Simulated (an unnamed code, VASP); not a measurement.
# Cr2Pd in VASP and in the unnamed code

Contents of INCAR:

```
SYSTEM = Cr2Pd
PREC = Accurate
ENCUT = 600
EDIFF = 1E-7
ISMEAR = 0
SIGMA = 0.1
LREAL = .FALSE.
LASPH = .TRUE.
NELM = 80
ALGO = Normal
ISIF = 3
LWAVE = .FALSE.
LCHARG = .FALSE.
GGA = PE
IBRION = 2
NSW = 90
EDIFFG = -0.04
```

KPOINTS

```
Automatic mesh
0
G
  6 6 6
  0 0 0
```

File POSCAR:

```
Cr2Pd
1.0
    0.0000000000      2.6424109991      2.6424109991
    2.6424109991      0.0000000000      2.6424109991
    2.6424109991      2.6424109991      0.0000000000
Cr Pd
2 1
Direct
    0.2500000000      0.2500000000      0.2500000000
    0.7500000000      0.7500000000      0.7500000000
    0.0000000000      0.0000000000      0.0000000000
```

Input for the unnamed code:

```yaml
crystal:
  lattice:
    - [0.0, 2.6424109991, 2.6424109991]
    - [2.6424109991, 0.0, 2.6424109991]
    - [2.6424109991, 2.6424109991, 0.0]
  atoms:
    - { symbol: Cr, position: [0.25, 0.25, 0.25] }
    - { symbol: Cr, position: [0.75, 0.75, 0.75] }
    - { symbol: Pd, position: [0.0, 0.0, 0.0] }
basis:
  ecutwfc: 420
kpoints:
  mp_grid: { grid: [6, 6, 6] }
hamiltonian:
  xc: pbe
scf:
  occupations: { method: gaussian, width: 0.1 }
  lower_state_search: "off"
output:
  forces: true
  stress: true
  eigenvalues: true
relax:
  adjacent_minimum: "off"
  f_tol: 0.04
  max_steps: 70
  cell: { stress_tol: 0.4 }
```

Alike in both runs: task relaxation of cell and atoms; functional PBE; k mesh 6 × 6 × 6; occupations gaussian, width 0.1 eV; no spin polarisation.

|  | VASP | unnamed code |
| --- | --- | --- |
| version | VASP 6.6.1 | unnamed code |
| potentials or method | VASP PAW PBE potentials, release 64 (Cr_pv, Pd), cutoff 600 eV | scalar-relativistic, plane waves, PAW |
| valence electrons in the cell | 34 | 46 |

```tsv
	VASP	unnamed code	unnamed code less VASP
gap on the k mesh at the Fermi level, each at its own relaxed structure (eV)	none	none	-
relaxed volume (Å³/atom)	15.70	15.71	+0.015
relaxed length of the cell vector where the two differ most in proportion (Å)	4.053	4.055	+0.0013
```

A gap of «none» marks a metal or a gap that the smearing closes. VASP's potentials hold 34 valence electrons a cell and the unnamed code's 46, so a difference there can come from the potentials and not from the codes.

Noted on VASP's run: the volume moved by over 15 %.

Cost of the runs:

- unnamed code: 12 s of wall time on 1 thread of an Arm Neoverse V1, started by `dft run input.yaml --threads 1 --pin off --max-ram 2560MiB --backend cpu --events-out ev --progress --plain --runs-dir out`.

Each run was timed once on a host shared with other jobs, which can slow it. The unnamed code's time covers its whole relaxation, of 8 steps. The unnamed code was a development build.
